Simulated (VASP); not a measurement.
# Sn3Te in VASP: a series of runs, part 2 of 2

VASP 6.6.1.

### 6 Single point, PBE

This run uses another cell than the first one, of 30.96 Å³/atom.

Input file INCAR:

```
SYSTEM = Sn3Te
  PREC = Accurate
  ENCUT = 520
  EDIFF = 1E-7
  ISMEAR = -1
  SIGMA = 0.05
  LREAL = .False.
  LASPH = .True.
  NELM = 60
  ALGO = Fast
  ISIF = 2
  LWAVE = .False.
  LCHARG = .False.
  GGA = PE
  NBANDS = 32
```

Input file KPOINTS:

```
regular mesh
0
Gamma
  8 8 8
  0 0 0
```

Input file POSCAR:

```
Sn3Te
1.0
   -2.3460312216      2.3460312216      5.6246880172
    2.3460312216     -2.3460312216      5.6246880172
    2.3460312216      2.3460312216     -5.6246880172
Te Sn
1 3
Direct
    0.0000000000      0.0000000000      0.0000000000
    0.5000000000      0.5000000000      0.0000000000
    0.2500000000      0.7500000000      0.5000000000
    0.7500000000      0.2500000000      0.5000000000
```

Potentials or basis: VASP PAW PBE potentials, release 64 (Te, Sn_d).

The run is started by

```console
> cat potpaw_PBE.64/Te/POTCAR potpaw_PBE.64/Sn_d/POTCAR > POTCAR
> mpirun -np 1 vasp_std > vasp.out
```

OUTCAR:

```text
SYSTEM = Sn3Te
   PREC = Accurate
   ENCUT = 520
   EDIFF = 1E-7
   ISMEAR = -1
   LREAL = .False.
   LASPH = .True.
   NELM = 60
   ISIF = 2
   GGA = PE

 ion  position               nearest neighbor table
   1  0.000  0.000  0.000-   2 3.32   2 3.32   2 3.32   2 3.32   4 3.66   4 3.66   3 3.66   3 3.66
                             4 3.66   3 3.66   4 3.66   3 3.66
   2  0.500  0.500  0.000-   1 3.32   1 3.32   1 3.32   1 3.32   3 3.66   3 3.66   4 3.66   4 3.66
                             4 3.66   3 3.66   4 3.66   3 3.66
   3  0.250  0.750  0.500-   4 3.32   4 3.32   4 3.32   4 3.32   1 3.66   1 3.66   2 3.66   2 3.66
                             2 3.66   1 3.66   2 3.66   1 3.66
   4  0.750  0.250  0.500-   3 3.32   3 3.32   3 3.32   3 3.32   2 3.66   2 3.66   1 3.66   1 3.66
                             2 3.66   1 3.66   2 3.66   1 3.66

  LATTYP: Found a body centered tetragonal cell.
 ALAT       =     4.6920624432
 C/A-ratio  =     2.3975333173

  Lattice vectors:

 A1 = (  -2.3460312216,   2.3460312216,   5.6246880172)
 A2 = (   2.3460312216,  -2.3460312216,   5.6246880172)
 A3 = (   2.3460312216,   2.3460312216,  -5.6246880172)

Analysis of symmetry for initial positions (statically):
[... 180 lines left out ...]
 val. band max:        6.8177044497   @ k =  -0.2500   0.3750   0.2500
 cond. band min:       6.8317486498   @ k =  -0.1250   0.3750   0.1250
 fundamental gap:      0.0140442000
 Fermi energy:         6.8181300629

 k-point     1 :       0.0000    0.0000    0.0000
  band No.  band energies     occupation
      1     -14.8941      2.00000
      2     -14.8914      2.00000
      3     -14.8714      2.00000
      4     -14.8646      2.00000
      5     -14.8564      2.00000
      6     -14.8564      2.00000
[... 829 lines left out ...]
     31      11.3147      0.00000
     32      14.2051      0.00000

 [... further k-points ...]

------------------------ aborting loop because EDIFF is reached ----------------------------------------

  FORCE on cell =-STRESS in cart. coord.  units (eV):
  Direction    XX          YY          ZZ          XY          YZ          ZX
  --------------------------------------------------------------------------------------
  -------------------------------------------------------------------------------------
  Total       -2.1113783     -2.1113783     -1.8803038      0.0000000      0.0000000      0.0000000
  in kB      -27.3181090    -27.3181090    -24.3283464      0.0000000      0.0000000      0.0000000
  external PRESSURE =     -26.3215214 kB  Pullay stress =       0.0000000 kB

 VOLUME and BASIS-vectors are now :
 -----------------------------------------------------------------------------
  energy-cutoff  :      520.00
  volume of cell :      123.83
      direct lattice vectors                 reciprocal lattice vectors
    -2.346031222  2.346031222  5.624688017     0.000000000  0.213125893  0.088893819
     2.346031222 -2.346031222  5.624688017     0.213125893  0.000000000  0.088893819
     2.346031222  2.346031222 -5.624688017     0.213125893  0.213125893  0.000000000

 POSITION                                       TOTAL-FORCE (eV/Angst)
 -----------------------------------------------------------------------------------
      0.00000      0.00000      0.00000         0.000000     -0.000000     -0.000000
      0.00000      0.00000      5.62469         0.000000     -0.000000     -0.000000
      2.34603      0.00000      2.81234        -0.000000     -0.000000      0.000000
      0.00000      2.34603      2.81234        -0.000000      0.000000     -0.000000
 -----------------------------------------------------------------------------------
    total drift:                               -0.000000      0.000000     -0.000000

  FREE ENERGIE OF THE ION-ELECTRON SYSTEM (eV)
  ---------------------------------------------------
  free  energy   TOTEN  =       -14.4000885680 eV

  energy  without entropy=      -14.3808652907  energy(sigma->0) =      -14.39047693
```

It took 4.7 min on 1 thread of AMD EPYC 9R45 (Zen 5), shared host; peak memory 0.43 GiB.

Results:

```
Free energy            : -14.4001 eV
Pressure               : -2.6 GPa
Band gap on the k mesh : zero (bands 24 and 25 overlap by 0.74 eV)
```

Stress tensor (GPa, compression positive):
```
-2.73  0.00  0.00
 0.00 -2.73  0.00
 0.00  0.00 -2.43
```

Levels at points of the mesh, in eV from the Fermi level:
| k point | band 20 | band 21 | band 22 | band 23 | band 24 | band 25 | band 26 | band 27 | band 28 | band 29 |
| --- | --- | --- | --- | --- | --- | --- | --- | --- | --- | --- |
| (0.00, 0.00, 0.00) | -4.24 | -2.89 | -2.89 | -1.49 | -1.49 | -0.28 | 0.51 | 2.53 | 2.53 | 4.85 |
| (0.50, 0.00, 0.00) | -2.35 | -2.12 | -1.79 | -0.91 | -0.55 | 0.67 | 0.96 | 1.02 | 1.14 | 1.63 |
| (0.50, 0.50, 0.00) | -4.86 | -4.33 | -3.10 | -2.34 | -1.45 | -0.37 | 2.39 | 2.49 | 4.49 | 4.82 |
| (0.50, 0.50, 0.50) | -3.49 | -3.49 | -1.09 | -0.15 | -0.15 | 0.45 | 1.45 | 1.95 | 3.29 | 3.29 |

Caveat: semilocal functionals underestimate gaps, and a narrow one can read as zero; spin-orbit coupling is left out, which moves the levels of the heavy elements.

### 7 The runs side by side

| cell | further INCAR settings | gap on the mesh (eV) | pressure (GPa) |
| --- | --- | --- | --- |
| a = 6.405 Å, angles 137.9, 137.9, 61.1°, 4 atoms, atomic positions A | ALGO = Fast; EDIFF = 1e-06; NBANDS = 32 | none | -0.3 |
| a = 6.274 Å, angles 137.9, 137.9, 61.1°, 4 atoms, atomic positions B | ALGO = Fast; EDIFF = 1e-07; NBANDS = 32 | none | 2.7 |
| a = 6.362 Å, angles 137.9, 137.9, 61.1°, 4 atoms, atomic positions B | ALGO = Fast; EDIFF = 1e-07; NBANDS = 32 | none | 0.5 |
| a = 6.489 Å, angles 137.9, 137.9, 61.1°, 4 atoms, atomic positions B | ALGO = Fast; EDIFF = 1e-07; NBANDS = 32 | none | -2.0 |
| a = 6.530 Å, angles 137.9, 137.9, 61.1°, 4 atoms, atomic positions B | ALGO = Fast; EDIFF = 1e-07; NBANDS = 32 | none | -2.6 |

Alike in all rows: task single point; level PBE; potentials or basis VASP PAW PBE potentials, release 64 (Te, Sn_d); no spin polarisation; k mesh 8 × 8 × 8; cutoff (eV) 520; smearing fermi-dirac 0.05 eV.

Caveats: spin-orbit coupling is left out, which moves the levels of the heavy elements; semilocal functionals underestimate gaps, and a narrow one can read as zero (at least some runs).

Total energies depend on the potentials used, so only differences within one code and one set of settings carry meaning.

The gap in the log of VASP goes by the Fermi energy; the results here count the filled bands.